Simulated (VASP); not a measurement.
The system is YIn.

```
CELL_PARAMETERS angstrom
3.54244 0.00000 0.00000
0.00000 3.54244 0.00000
0.00000 0.00000 4.19496
ATOMIC_POSITIONS crystal
Y 0.00000 0.00000 0.00000
In 0.50000 0.50000 0.50000
```

Base run:

* Program: VASP 6.6.1
* Functional: LDA
* Potentials or basis: VASP PAW LDA potentials, release 64 (Y_sv, In_d)
* Cutoff: 520 eV
* k mesh: 11 × 11 × 9
* Occupations: fermi-dirac, width 0.03 eV
* Spin: collinear spin
* Starting moments: [1.2, 0.0] μB
* Fixed moment: 1.2 μB

Its results: pressure -3.0 GPa; net moment 1.20 μB per cell.

The run is repeated on the same cell with these changes: fixed moment from 1.2 μB to none; moments at the start from [1.2, 0.0] to [0.2, 0.2]. What comes out?

Pressure -4.2 GPa; net moment 0.00 μB per cell.

Caveats: the total moment is fixed, so each spin has its own Fermi level and the state may be an excited one (at least some runs); the cell stands under tension (at least some runs).

Cost: of two timed runs behind this (LDA single point; inputs of 2 atoms), the shorter took 92 s of wall time and the longer 94 s, on one MPI rank of Intel Xeon 6975P-C (Granite Rapids). Launch command: `mpirun -np 1 vasp_std > vasp.out`. The hosts were shared, so the times are rough.
